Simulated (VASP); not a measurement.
# Al3Ni2 (P-3m1) in VASP: single point with PBEsol

Aim: the single point of Al3Ni2 with PBEsol.

Everything below comes from runs of VASP 6.6.1. Logs are shortened: lines on timing, memory, paths and dates and some standing lists are left out, and cuts for length are marked.

## (1) The cell of the first run

It takes space group P-3m1 (No. 164, trigonal). The conventional cell has a = 4.003 Å, b = 4.003 Å, c = 4.859 Å, α = 90.00°, β = 90.00°, γ = 120.00°. Al (site symmetry -3m) has 6 Ni at 2.42 Å and 6 Al at 2.88 Å within 3.2 Å. Within 3.2 Å of Al (site symmetry 3m) lie 5 Ni at 2.42 to 2.52 Å and 6 Al at 2.72 to 2.88 Å. Within 3.2 Å of Ni (site symmetry 3m) lie 8 Al at 2.42 to 2.52 Å and 3 Ni at 2.71 Å.

## (2) Single point, PBEsol

INCAR reads:

```
PREC = Accurate ; ENCUT = 520
EDIFF = 1E-7 ; ISMEAR = 0
SIGMA = 0.15 ; LREAL = False
LASPH = True ; NELM = 100
ALGO = Fast ; ISIF = 2
LWAVE = False ; LCHARG = False
GGA = PS ; NBANDS = 22
```

KPOINTS reads:

```
Automatic mesh
0
Gamma
  12 12 8
```

POSCAR reads:

```
Al3Ni2
1.0
    4.0031396382      0.0000000000      0.0000000000
   -2.0015698191      3.4668206216      0.0000000000
    0.0000000000      0.0000000000      4.8594646073
Al Ni
3 2
Direct
    0.0000000000      0.0000000000      0.0000000000
    0.3333333333      0.6666666667      0.6477829059
    0.6666666667      0.3333333333      0.3522170941
    0.3333333333      0.6666666667      0.1455709067
    0.6666666667      0.3333333333      0.8544290933
```

Potentials or basis: VASP PAW PBE potentials, release 64 (Al, Ni).

Started as:

```console
cat potpaw_PBE.64/Al/POTCAR potpaw_PBE.64/Ni/POTCAR > POTCAR
mpirun -np 1 vasp_std > vasp.out
```

OUTCAR:

```text
PREC = Accurate
   ENCUT = 520
   EDIFF = 1E-7
   ISMEAR = 0
   LREAL = False
   LASPH = True
   NELM = 100
   ISIF = 2
   GGA = PS

 ion  position               nearest neighbor table
   1  0.000  0.000  0.000-   4 2.42   5 2.42   5 2.42   4 2.42   5 2.42   4 2.42   2 2.88   3 2.88
                             2 2.88   3 2.88   3 2.88   2 2.88
   2  0.333  0.667  0.648-   4 2.42   4 2.44   5 2.52   5 2.52   5 2.52   3 2.72   3 2.72   3 2.72
                             1 2.88   1 2.88   1 2.88
   3  0.667  0.333  0.352-   5 2.42   5 2.44   4 2.52   4 2.52   4 2.52   2 2.72   2 2.72   2 2.72
                             1 2.88   1 2.88   1 2.88
   4  0.333  0.667  0.146-   1 2.42   1 2.42   1 2.42   2 2.42   2 2.44   3 2.52   3 2.52   3 2.52
                             5 2.71   5 2.71   5 2.71
   5  0.667  0.333  0.854-   1 2.42   1 2.42   1 2.42   3 2.42   3 2.44   2 2.52   2 2.52   2 2.52
                             4 2.71   4 2.71   4 2.71

  LATTYP: Found a hexagonal cell.
 ALAT       =     4.0031396382
 C/A-ratio  =     1.2139133397

  Lattice vectors:

 A1 = (   4.0031396382,   0.0000000000,   0.0000000000)
 A2 = (  -2.0015698191,   3.4668206216,   0.0000000000)
 A3 = (   0.0000000000,   0.0000000000,   4.8594646073)

Analysis of symmetry for initial positions (statically):
=====================================================================
 Subroutine PRICEL returns:
 Original cell was already a primitive cell.

 Routine SETGRP: Setting up the symmetry group for a
 hexagonal supercell.

 Subroutine GETGRP returns: Found 12 space group operations
 (whereof 12 operations were pure point group operations)
 out of a pool of 24 trial point group operations.

The static configuration has the point symmetry D_3d.

Analysis of symmetry for dynamics (positions and initial velocities):
=====================================================================
 Subroutine PRICEL returns:
 Original cell was already a primitive cell.

 Routine SETGRP: Setting up the symmetry group for a
 hexagonal supercell.

 Subroutine GETGRP returns: Found 12 space group operations
 (whereof 12 operations were pure point group operations)
 out of a pool of 24 trial point group operations.

The dynamic configuration has the point symmetry D_3d.

 Subroutine INISYM returns: Found 12 space group operations
 (whereof 12 operations are pure point group operations),
 and found     1 'primitive' translations

----------------------------------------------------------------------------------------

                                     Primitive cell

  volume of cell :      67.4405

  direct lattice vectors                    reciprocal lattice vectors
     4.003139638  0.000000000  0.000000000     0.249803927  0.144224364  0.000000000
    -2.001569819  3.466820622  0.000000000     0.000000000  0.288448728  0.000000000
     0.000000000  0.000000000  4.859464607     0.000000000  0.000000000  0.205783987

  length of vectors
     4.003139638  4.003139638  4.859464607     0.288448728  0.288448728  0.205783987

  position of ions in fractional coordinates (direct lattice)
     0.000000000  0.000000000  0.000000000
     0.333333333  0.666666667  0.647782906
     0.666666667  0.333333333  0.352217094
     0.333333333  0.666666667  0.145570907
     0.666666667  0.333333333  0.854429093

  ion indices of the primitive-cell ions
   primitive index   ion index
                 1           1
                 2           2
                 3           3
                 4           4
                 5           5

----------------------------------------------------------------------------------------

 KPOINTS: Automatic mesh

Automatic generation of k-mesh.
 Grid dimensions read from file:
 generate k-points for:   12   12    8

 Generating k-lattice:

  Cartesian coordinates                     Fractional coordinates (reciprocal lattice)
     0.020816994  0.012018697  0.000000000     0.083333333  0.000000000  0.000000000
     0.000000000  0.024037394  0.000000000     0.000000000  0.083333333  0.000000000
     0.000000000  0.000000000  0.025722998     0.000000000  0.000000000  0.125000000

  Length of vectors
     0.024037394  0.024037394  0.025722998

  Shift w.r.t. Gamma in fractional coordinates (k-lattice)
     0.000000000  0.000000000  0.000000000

 Subroutine IBZKPT returns following result:
 ===========================================

 Found    131 irreducible k-points:

 Following reciprocal coordinates:
            Coordinates               Weight
  0.000000  0.000000  0.000000      1.000000
  0.083333  0.000000  0.000000      6.000000
  0.166667  0.000000  0.000000      6.000000
  0.250000  0.000000  0.000000      6.000000
  0.333333  0.000000  0.000000      6.000000
  0.416667  0.000000  0.000000      6.000000
[... 16 lines left out ...]
  0.166667  0.000000  0.125000      6.000000
  0.000000  0.166667  0.125000      6.000000
 [... further k-points ...]
   k-points           NKPTS =    131   k-points in BZ     NKDIM =    131   number of bands    NBANDS=     22
   number of dos      NEDOS =    301   number of ions     NIONS =      5
   total plane-waves  NPLWV =  32400
   dimension x,y,z NGX =    30 NGY =   30 NGZ =   36
   dimension x,y,z NGXF=    60 NGYF=   60 NGZF=   72
   ions per type =               3   2
   NGX,Y,Z   is equivalent  to a cutoff of  12.46, 12.46, 12.32 a.u.
   NGXF,Y,Z  is equivalent  to a cutoff of  24.92, 24.92, 24.63 a.u.
 SYSTEM =  unknown system
   PREC   = accura    normal or accurate (medium, high low for compatibility)
   ISTART =      0    job   : 0-new  1-cont  2-samecut
   ICHARG =      2    charge: 1-file 2-atom 10-const
   ISPIN  =      1    spin polarized calculation?
   LNONCOLLINEAR =      F non collinear calculations
   LSORBIT =      F    spin-orbit coupling
   LASPH  =      T    aspherical Exc in radial PAW
   ENCUT  =  520.0 eV  38.22 Ry    6.18 a.u.   7.44  7.44  9.04*2*pi/ulx,y,z
   NELM   =    100;   NELMIN=  2; NELMDL= -5     # of ELM steps
   EDIFF  = 0.1E-06   stopping-criterion for ELM
   LREAL  =      F    real-space projection
   EDIFFG = 0.1E-05   stopping-criterion for IOM
   NSW    =      0    number of steps for IOM
   IBRION =     -1    ionic relax: 0-MD 1-quasi-New 2-CG
   NFREE  =      0    steps in history (QN), initial steepest desc. (CG)
   ISIF   =      2    stress and relaxation
   ISYM   =      2    0-nonsym 1-usesym 2-fastsym
   POTIM  = 0.5000    time-step for ionic-motion
   TEBEG  =    0.0;   TEEND  =   0.0 temperature during run
   PSTRESS=    0.0 pullay stress
   NELECT =      29.0000    total number of electrons
   NUPDOWN=      -1.0000    fix difference up-down
   EMIN   =  10.00;   EMAX   =-10.00  energy-range for DOS
   EFERMI =   0.00;   METHOD = LEGACY
   ISMEAR =     0;   SIGMA  =   0.15  broadening in eV -4-tet -1-fermi 0-gaus
   EFERMI_NEDOS =   21; number of points for ismear=-14 and -15
   IALGO  =     68    algorithm
   IMIX   =      4    mixing-type and parameters
     AMIX     =   0.40;   BMIX     =  1.00
     AMIX_MAG =   1.60;   BMIX_MAG =  1.00
  volume/ion in A,a.u.               =      13.49        91.02
  Fermi-wavevector in a.u.,A,eV,Ry     =   1.235665  2.335068 20.774291  1.526867
  Thomas-Fermi vector in A             =   2.370305
   LORBIT       =      0    0 simple, 1 ext, 2 COOP (PROOUT), +10 PAW based schemes
   GGA     = PS    functional components
   LHFCALC =     F    Hartree Fock is set to
   AEXX    =    0.0000 exact exchange contribution
   IVDW    =     0    specifies the selected vdW correction
   LEPSILON=     F    determine dielectric tensor
   LRPA    =     F    only Hartree local field effects (RPA)
 non-spin polarized calculation
 RMM-DIIS sequential band-by-band and
 Gauss-broadening in eV      SIGMA  =   0.15
  energy-cutoff  :      520.00
  volume of cell :       67.44
 maximum number of plane-waves:      1842
 NGX is ok and might be reduce to    30

 number of electron      28.9999986 magnetization

 Free energy of the ion-electron system (eV)
  ---------------------------------------------------
  ext. energy  EPLUGINS =         0.00000000
  ---------------------------------------------------
  free energy    TOTEN  =       -27.67281143 eV

  energy without entropy =      -27.65861418  energy(sigma->0) =      -27.66571281

 E-fermi :   8.4958     XC(G=0): -11.3628

 val. band max:        8.4932156415   @ k =   0.0833   0.0833   0.0000
 cond. band min:       8.4969991836   @ k =  -0.0833   0.2500   0.2500
 fundamental gap:      0.0037835421
 Fermi energy:         8.4957707793

 k-point     1 :       0.0000    0.0000    0.0000
  band No.  band energies     occupation
      1      -2.0647      2.00000
      2       3.2767      2.00000
      3       3.6668      2.00000
      4       4.9186      2.00000
      5       4.9186      2.00000
      6       5.4954      2.00000
[... 14 lines left out ...]
     21      15.4381      0.00000
     22      15.4388      0.00000

 k-point     2 :       0.0833    0.0000    0.0000
  band No.  band energies     occupation
      1      -1.9775      2.00000
      2       3.3291      2.00000
      3       3.6984      2.00000
      4       4.8790      2.00000
      5       4.9528      2.00000
      6       5.4497      2.00000
[... 14 lines left out ...]
     21      14.9594      0.00000
     22      15.0565      0.00000

 k-point     3 :       0.1667    0.0000    0.0000
  band No.  band energies     occupation
      1      -1.7175      2.00000
      2       3.4698      2.00000
      3       3.7611      2.00000
      4       4.7395      2.00000
      5       5.0537      2.00000
      6       5.3131      2.00000
[... 14 lines left out ...]
     21      14.4642      0.00000
     22      15.1447      0.00000
[... 476 lines left out ...]
 k-point    23 :       0.1667    0.0000    0.1250
  band No.  band energies     occupation
      1      -1.6217      2.00000
      2       2.7101      2.00000
      3       4.1482      2.00000
      4       4.8156      2.00000
      5       5.0555      2.00000
      6       5.3221      2.00000
[... 14 lines left out ...]
     21      14.6791      0.00000
     22      15.5157      0.00000

 k-point    24 :       0.0000    0.1667    0.1250
  band No.  band energies     occupation
      1      -1.6221      2.00000
      2       2.7154      2.00000
      3       4.2176      2.00000
      4       4.7268      2.00000
      5       5.0210      2.00000
      6       5.3556      2.00000
[... 14 lines left out ...]
     21      14.5850      0.00000
     22      14.9813      0.00000

 [... further k-points ...]

------------------------ aborting loop because EDIFF is reached ----------------------------------------

  FORCE on cell =-STRESS in cart. coord.  units (eV):
  Direction    XX          YY          ZZ          XY          YZ          ZX
  --------------------------------------------------------------------------------------
  -------------------------------------------------------------------------------------
  Total        0.0142670      0.0142670      0.0569734      0.0000000      0.0000000      0.0000000
  in kB        0.3389401      0.3389401      1.3535127      0.0000000      0.0000000      0.0000000
  external PRESSURE =       0.6771310 kB  Pullay stress =       0.0000000 kB

 VOLUME and BASIS-vectors are now :
 -----------------------------------------------------------------------------
  energy-cutoff  :      520.00
  volume of cell :       67.44
      direct lattice vectors                 reciprocal lattice vectors
     4.003139638  0.000000000  0.000000000     0.249803927  0.144224364  0.000000000
    -2.001569819  3.466820622  0.000000000     0.000000000  0.288448728  0.000000000
     0.000000000  0.000000000  4.859464607     0.000000000  0.000000000  0.205783987

 POSITION                                       TOTAL-FORCE (eV/Angst)
 -----------------------------------------------------------------------------------
      0.00000      0.00000      0.00000        -0.000000      0.000000      0.000000
     -0.00000      2.31121      3.14788         0.000000      0.000000     -0.000141
      2.00157      1.15561      1.71159         0.000000      0.000000      0.000141
     -0.00000      2.31121      0.70740        -0.000000      0.000000      0.012714
      2.00157      1.15561      4.15207        -0.000000     -0.000000     -0.012714
 -----------------------------------------------------------------------------------
    total drift:                               -0.000000      0.000000      0.000000

  FREE ENERGIE OF THE ION-ELECTRON SYSTEM (eV)
  ---------------------------------------------------
  free  energy   TOTEN  =       -27.6728114289 eV

  energy  without entropy=      -27.6586141825  energy(sigma->0) =      -27.66571281
```

Wall time 2 min (1 thread of AMD EPYC 9R45 (Zen 5), shared host); peak memory 0.27 GiB.

What came out:

```
Free energy            : -27.6728 eV
Pressure               : 0.1 GPa
Largest force          : 0.013 eV/Å
Band gap on the k mesh : zero (an odd number of electrons rules out a gap without spin polarisation)
```

Forces on the atoms (eV/Å):
```
Al   0.000  0.000  0.000
Al   0.000  0.000  0.000
Al   0.000  0.000  0.000
Ni   0.000  0.000  0.013
Ni   0.000  0.000 -0.013
```

Caveat: the PAW data sets were made with another functional, which shifts forces and pressure a little. Spin polarisation is off, so any magnetic state and its effect on volume and gap are missing.
